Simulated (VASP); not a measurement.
# SiS4 (Pm-3m) in VASP: notebook

The runs below take SiS4 through relaxation of cell and atoms, with PBE.

Everything below comes from runs of VASP 6.6.1. Logs are shortened: lines on timing, memory, paths and dates and some standing lists are left out, and cuts for length are marked.

## 1. The cell of the first run

It takes space group Pm-3m (No. 221, cubic). The conventional cell has a = 4.968 Å, b = 4.968 Å, c = 4.968 Å, α = 90.00°, β = 90.00°, γ = 90.00°. Si (site symmetry m-3m) has 6 S at 2.48 Å within 3.3 Å. S (site symmetry 4/mmm) has 2 Si at 2.48 Å within 3.3 Å. S (site symmetry m-3m) has 12 S at 3.51 Å and 8 Si at 4.30 Å within 4.6 Å.

The cell was generated, and may not be a known phase.

## 2. Relaxation of cell and atoms, PBE

INCAR

```
SYSTEM = SiS4
PREC     = Accurate       ! precision mode
ENCUT    = 500            ! plane-wave cutoff, eV
EDIFF    = 1E-7           ! SCF threshold, eV
ISMEAR   = 0              ! smearing method
SIGMA    = 0.1            ! smearing width, eV
LREAL    = .False.        ! projectors in reciprocal space
LASPH    = .True.         ! aspherical terms in the spheres
NELM     = 120            ! most SCF steps
ALGO     = Normal         ! electronic algorithm
ISIF     = 3              ! what is computed and relaxed
LWAVE    = .False.        ! write WAVECAR
LCHARG   = .False.        ! write CHGCAR
GGA      = PE             ! functional
IBRION   = 2              ! ionic algorithm
NSW      = 90             ! ionic steps
EDIFFG   = -0.04          ! ionic threshold
GGA_COMPAT= .False.      
NELMIN   = 4
```

KPOINTS

```
Automatic mesh
0
Gamma
  4 4 4
  0 0 0
```

POSCAR

```
SiS4
1.0
    4.9675722800      0.0000000000      0.0000000000
    0.0000000000      4.9675722800      0.0000000000
    0.0000000000      0.0000000000      4.9675722800
Si S
1 4
Direct
    0.5000000000      0.5000000000      0.5000000000
    0.0000000000      0.5000000000      0.5000000000
    0.5000000000      0.0000000000      0.5000000000
    0.5000000000      0.5000000000      0.0000000000
    0.0000000000      0.0000000000      0.0000000000
```

Potentials or basis: VASP PAW PBE potentials, release 64 (Si, S).

The run is started by

```console
$ cat potpaw_PBE.64/Si/POTCAR potpaw_PBE.64/S/POTCAR > POTCAR
$ mpirun -np 1 vasp_std > vasp.out
```

OUTCAR:

```text
SYSTEM = SiS4
   PREC = Accurate
   ENCUT = 500
   EDIFF = 1E-7
   ISMEAR = 0
   LREAL = .False.
   LASPH = .True.
   NELM = 120
   ISIF = 3
   GGA = PE
   IBRION = 2
   NSW = 90
   EDIFFG = -0.04
   NELMIN = 4

 ion  position               nearest neighbor table
   1  0.500  0.500  0.500-   2 2.48   3 2.48   4 2.48   4 2.48   3 2.48   2 2.48
   2  0.000  0.500  0.500-   1 2.48   1 2.48
   3  0.500  0.000  0.500-   1 2.48   1 2.48
   4  0.500  0.500  0.000-   1 2.48   1 2.48
   5  0.000  0.000  0.000-

  LATTYP: Found a simple cubic cell.
 ALAT       =     4.9675722800

  Lattice vectors:

 A1 = (   4.9675722800,   0.0000000000,   0.0000000000)
 A2 = (   0.0000000000,   4.9675722800,   0.0000000000)
 A3 = (   0.0000000000,   0.0000000000,   4.9675722800)

Analysis of symmetry for initial positions (statically):
=====================================================================
 Subroutine PRICEL returns:
 Original cell was already a primitive cell.

 Routine SETGRP: Setting up the symmetry group for a
 simple cubic supercell.

 Subroutine GETGRP returns: Found 48 space group operations
 (whereof 48 operations were pure point group operations)
 out of a pool of 48 trial point group operations.

The static configuration has the point symmetry O_h .

Analysis of symmetry for dynamics (positions and initial velocities):
=====================================================================
 Subroutine PRICEL returns:
 Original cell was already a primitive cell.

 Routine SETGRP: Setting up the symmetry group for a
 simple cubic supercell.

 Subroutine GETGRP returns: Found 48 space group operations
 (whereof 48 operations were pure point group operations)
 out of a pool of 48 trial point group operations.

The dynamic configuration has the point symmetry O_h .

 Subroutine INISYM returns: Found 48 space group operations
 (whereof 48 operations are pure point group operations),
 and found     1 'primitive' translations

----------------------------------------------------------------------------------------

                                     Primitive cell

  volume of cell :     122.5837

  direct lattice vectors                    reciprocal lattice vectors
     4.967572280  0.000000000  0.000000000     0.201305576  0.000000000  0.000000000
     0.000000000  4.967572280  0.000000000     0.000000000  0.201305576  0.000000000
     0.000000000  0.000000000  4.967572280     0.000000000  0.000000000  0.201305576

  length of vectors
     4.967572280  4.967572280  4.967572280     0.201305576  0.201305576  0.201305576

  position of ions in fractional coordinates (direct lattice)
     0.500000000  0.500000000  0.500000000
     0.000000000  0.500000000  0.500000000
     0.500000000  0.000000000  0.500000000
     0.500000000  0.500000000  0.000000000
     0.000000000  0.000000000  0.000000000

  ion indices of the primitive-cell ions
   primitive index   ion index
                 1           1
                 2           2
                 3           3
                 4           4
                 5           5

----------------------------------------------------------------------------------------

 KPOINTS: Automatic mesh

Automatic generation of k-mesh.
 Grid dimensions read from file:
 generate k-points for:    4    4    4

 Generating k-lattice:

  Cartesian coordinates                     Fractional coordinates (reciprocal lattice)
     0.050326394  0.000000000  0.000000000     0.250000000  0.000000000  0.000000000
     0.000000000  0.050326394  0.000000000     0.000000000  0.250000000  0.000000000
     0.000000000  0.000000000  0.050326394     0.000000000  0.000000000  0.250000000

  Length of vectors
     0.050326394  0.050326394  0.050326394

  Shift w.r.t. Gamma in fractional coordinates (k-lattice)
     0.000000000  0.000000000  0.000000000

 Subroutine IBZKPT returns following result:
 ===========================================

 Found     10 irreducible k-points:

 Following reciprocal coordinates:
            Coordinates               Weight
  0.000000  0.000000  0.000000      1.000000
  0.250000  0.000000  0.000000      6.000000
  0.500000  0.000000  0.000000      3.000000
  0.250000  0.250000  0.000000     12.000000
  0.500000  0.250000  0.000000     12.000000
  0.500000  0.500000  0.000000      3.000000
  0.250000  0.250000  0.250000      8.000000
  0.500000  0.250000  0.250000     12.000000
  0.500000  0.500000  0.250000      6.000000
  0.500000  0.500000  0.500000      1.000000
   k-points           NKPTS =     10   k-points in BZ     NKDIM =     10   number of bands    NBANDS=     18
   number of dos      NEDOS =    301   number of ions     NIONS =      5
   total plane-waves  NPLWV =  46656
   dimension x,y,z NGX =    36 NGY =   36 NGZ =   36
   dimension x,y,z NGXF=    72 NGYF=   72 NGZF=   72
   ions per type =               1   4
   NGX,Y,Z   is equivalent  to a cutoff of  12.05, 12.05, 12.05 a.u.
   NGXF,Y,Z  is equivalent  to a cutoff of  24.10, 24.10, 24.10 a.u.
 SYSTEM =  SiS4
   PREC   = accura    normal or accurate (medium, high low for compatibility)
   ISTART =      0    job   : 0-new  1-cont  2-samecut
   ICHARG =      2    charge: 1-file 2-atom 10-const
   ISPIN  =      1    spin polarized calculation?
   LNONCOLLINEAR =      F non collinear calculations
   LSORBIT =      F    spin-orbit coupling
   LASPH  =      T    aspherical Exc in radial PAW
   ENCUT  =  500.0 eV  36.75 Ry    6.06 a.u.   9.06  9.06  9.06*2*pi/ulx,y,z
   NELM   =    120;   NELMIN=  4; NELMDL= -5     # of ELM steps
   EDIFF  = 0.1E-06   stopping-criterion for ELM
   LREAL  =      F    real-space projection
   EDIFFG = -.4E-01   stopping-criterion for IOM
   NSW    =     90    number of steps for IOM
   IBRION =      2    ionic relax: 0-MD 1-quasi-New 2-CG
   NFREE  =      1    steps in history (QN), initial steepest desc. (CG)
   ISIF   =      3    stress and relaxation
   ISYM   =      2    0-nonsym 1-usesym 2-fastsym
   POTIM  = 0.5000    time-step for ionic-motion
   TEBEG  =    0.0;   TEEND  =   0.0 temperature during run
   PSTRESS=    0.0 pullay stress
   NELECT =      28.0000    total number of electrons
   NUPDOWN=      -1.0000    fix difference up-down
   EMIN   =  10.00;   EMAX   =-10.00  energy-range for DOS
   EFERMI =   0.00;   METHOD = LEGACY
   ISMEAR =     0;   SIGMA  =   0.10  broadening in eV -4-tet -1-fermi 0-gaus
   EFERMI_NEDOS =   21; number of points for ismear=-14 and -15
   IALGO  =     38    algorithm
   IMIX   =      4    mixing-type and parameters
     AMIX     =   0.40;   BMIX     =  1.00
     AMIX_MAG =   1.60;   BMIX_MAG =  1.00
  volume/ion in A,a.u.               =      24.52       165.45
  Fermi-wavevector in a.u.,A,eV,Ry     =   1.000729  1.891104 13.625681  1.001459
  Thomas-Fermi vector in A             =   2.133105
   LORBIT       =      0    0 simple, 1 ext, 2 COOP (PROOUT), +10 PAW based schemes
   GGA     = PE    functional components
   LHFCALC =     F    Hartree Fock is set to
   AEXX    =    0.0000 exact exchange contribution
   IVDW    =     0    specifies the selected vdW correction
   LEPSILON=     F    determine dielectric tensor
   LRPA    =     F    only Hartree local field effects (RPA)
 conjugate gradient relaxation of ions
 non-spin polarized calculation
 Gauss-broadening in eV      SIGMA  =   0.10
  energy-cutoff  :      500.00
  volume of cell :      122.58
 maximum number of plane-waves:      3136
   NGX = 19   NGY = 19   NGZ = 19

--------------------------------------- Ionic step        1  -------------------------------------------

 number of electron      27.9999995 magnetization

 Free energy of the ion-electron system (eV)
  ---------------------------------------------------
  ext. energy  EPLUGINS =         0.00000000
  ---------------------------------------------------
  free energy    TOTEN  =       -16.82080525 eV

  energy without entropy =      -16.76798833  energy(sigma->0) =      -16.79439679

 E-fermi :   2.1644     XC(G=0):  -8.8808

 val. band max:        2.1576031165   @ k =   0.2500   0.2500   0.2500
 cond. band min:       2.1890714721   @ k =   0.5000   0.2500   0.2500
 fundamental gap:      0.0314683557
 Fermi energy:         2.1644102520

 k-point     1 :       0.0000    0.0000    0.0000
  band No.  band energies     occupation
      1     -11.2429      2.00000
      2      -8.9920      2.00000
      3      -8.9920      2.00000
      4      -8.8034      2.00000
      5      -2.7210      2.00000
      6      -2.7210      2.00000
[... 10 lines left out ...]
     17       2.8707      0.00000
     18       7.8988      0.00000
[... 504 lines left out ...]
 POSITION                                       TOTAL-FORCE (eV/Angst)
 -----------------------------------------------------------------------------------
      2.25201      2.25201      2.25201         0.000000      0.000000      0.000000
     -0.00000      2.25201      2.25201        -0.000000     -0.000000     -0.000000
      2.25201     -0.00000      2.25201         0.000000      0.000000      0.000000
      2.25201      2.25201      0.00000        -0.000000     -0.000000      0.000000
      0.00000      0.00000      0.00000         0.000000     -0.000000      0.000000
 -----------------------------------------------------------------------------------
    total drift:                               -0.000000      0.000000      0.000000

  FREE ENERGIE OF THE ION-ELECTRON SYSTEM (eV)
  ---------------------------------------------------
  free  energy   TOTEN  =       -18.2532472145 eV

  energy  without entropy=      -18.2249217212  energy(sigma->0) =      -18.23908447

--------------------------------------- Ionic step        4  -------------------------------------------

 number of electron      28.0000003 magnetization

 Free energy of the ion-electron system (eV)
  ---------------------------------------------------
  ext. energy  EPLUGINS =         0.00000000
  ---------------------------------------------------
  free energy    TOTEN  =       -18.25382717 eV

  energy without entropy =      -18.22571633  energy(sigma->0) =      -18.23977175

 E-fermi :   5.3799     XC(G=0): -10.2066

 val. band max:        5.3754071522   @ k =   0.5000   0.2500   0.2500
 cond. band min:       5.4909987263   @ k =   0.5000   0.0000   0.0000
 fundamental gap:      0.1155915741
 Fermi energy:         5.3799313699

 k-point     1 :       0.0000    0.0000    0.0000
  band No.  band energies     occupation
      1     -10.1954      2.00000
      2      -6.2592      2.00000
      3      -6.2592      2.00000
      4      -5.9687      2.00000
      5      -1.3696      2.00000
      6      -1.3696      2.00000
[... 10 lines left out ...]
     17       6.6146      0.00000
     18       9.9832      0.00000
[... 209 lines left out ...]
 POSITION                                       TOTAL-FORCE (eV/Angst)
 -----------------------------------------------------------------------------------
      2.24738      2.24738      2.24738         0.000000      0.000000      0.000000
     -0.00000      2.24738      2.24738        -0.000000      0.000000      0.000000
      2.24738     -0.00000      2.24738         0.000000      0.000000      0.000000
      2.24738      2.24738      0.00000        -0.000000     -0.000000      0.000000
      0.00000      0.00000      0.00000         0.000000      0.000000      0.000000
 -----------------------------------------------------------------------------------
    total drift:                               -0.000000      0.000000      0.000000

  FREE ENERGIE OF THE ION-ELECTRON SYSTEM (eV)
  ---------------------------------------------------
  free  energy   TOTEN  =       -18.2538271659 eV

  energy  without entropy=      -18.2257163332  energy(sigma->0) =      -18.23977175

 reached required accuracy - stopping structural energy minimisation
```

Wall time 58 s (1 thread of Intel Xeon 8259CL, shared host); peak memory 0.21 GiB.

What came out:

```yaml
Free_energy: -18.2538 eV
Relaxed_volume: 18.16 Å³/atom
Relaxed_cell: a = 4.495 Å, b = 4.495 Å, c = 4.495 Å, α = 90.00°, β = 90.00°, γ = 90.00°
Space_group_after_relaxing_to_0.1_Å: Pm-3m (No. 221)
Energy_gained_by_relaxing: 286.6 meV/atom
Ionic_steps: 4
Pressure_after_relaxing: 0.1 GPa
Band_gap_on_the_k_mesh: zero (bands 14 and 15 overlap by 0.92 eV)
```

Step by step:
```
step  energy change (eV)  largest force (eV/Å)  pressure (GPa)  volume (Å³)
   1              0.0000                0.0000          -10.57       122.58
   2             -1.3714                0.0000           -3.62        96.06
   3             -1.4324                0.0000           -0.39        91.37
   4             -1.4330                0.0000            0.07        90.81
```

Final structure:
```
Si S
1.0
     4.49475    0.00000    0.00000
     0.00000    4.49475    0.00000
     0.00000    0.00000    4.49475
Si S
1 4
Cartesian
  2.2474 2.2474 2.2474
  0.0000 2.2474 2.2474
  2.2474 0.0000 2.2474
  2.2474 2.2474 0.0000
  0.0000 0.0000 0.0000
```

Levels at points of the mesh, in eV from the Fermi level:
```csv
k point,band 12,band 13,band 14,band 15,band 16,band 17
"(0.00, 0.00, 0.00)",-0.91,-0.91,-0.91,1.23,1.23,1.23
"(0.50, 0.00, 0.00)",-1.54,-0.77,-0.77,0.11,0.11,2.23
"(0.50, 0.50, 0.00)",-1.96,-1.52,0.30,0.30,0.73,3.72
"(0.50, 0.50, 0.50)",0.66,0.66,0.80,0.80,0.80,2.72
```

Caveat: the volume moved by over 15 % at a fixed basis, so the end points are rough.

(Part 1 of 2 ends here.)

The gap in the log of VASP goes by the Fermi energy; the results here count the filled bands.